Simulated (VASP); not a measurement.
Write the native input for VASP 6.6.1 that does the following.

```yaml
Task: single point
Functional: PBE
Potentials_or_basis: VASP PAW PBE potentials, release 64 (Au, Zn)
Cutoff: 400 eV
k_mesh: 4 × 4 × 4
Occupations: methfessel-paxton, width 0.15 eV
Spin: no spin polarisation
Dipole_correction: no
Further_INCAR_settings: ALGO = Normal; EDIFF = 1e-06; NBANDS = 31
```

The structure of ZnAu lies in POSCAR:

```
ZnAu
1.0
    3.6827500000     -0.1292510000      0.0934160000
    0.6530870000      4.2534390000      0.3828300000
   -0.2840260000      0.7170240000      4.3460320000
Au Zn
2 2
Direct
    0.9588088120      0.8557944969      0.6310211496
    0.9055114187      0.3756528494      0.1498565968
    0.4868613163      0.4293810454      0.5984335637
    0.4703453257      0.9230625205      0.0872292694
```

The input as run:

INCAR

```
PREC = Accurate
ENCUT = 400
EDIFF = 1E-6
ISMEAR = 1
SIGMA = 0.15
LREAL = False
LASPH = True
NELM = 120
ALGO = Normal
ISIF = 2
LWAVE = False
LCHARG = False
GGA = PE
NBANDS = 31
GGA_COMPAT = False
```

KPOINTS

```
regular mesh
0
Gamma
  4 4 4
```

Potentials or basis: VASP PAW PBE potentials, release 64 (Au, Zn).

Launch:

```bash
$ cat potpaw_PBE.64/Au/POTCAR potpaw_PBE.64/Zn/POTCAR > POTCAR
$ mpirun -np 1 vasp_std > vasp.out
```

Results of the run:

```yaml
Pressure: 3.1 GPa
Largest_force: 0.585 eV/Å
Band_gap_on_the_k_mesh: zero (bands 23 and 24 overlap by 2.82 eV)
```

Caveat: the k points lie up to 0.43 Å⁻¹ apart, too coarse for converged energies and pressures of a metal; spin-orbit coupling is left out, which moves the levels of the heavy elements.

It took 53 s on 1 thread of Intel(R) Xeon(R) Processor (Emerald Rapids), on a shared host, peak memory 0.18 GiB.
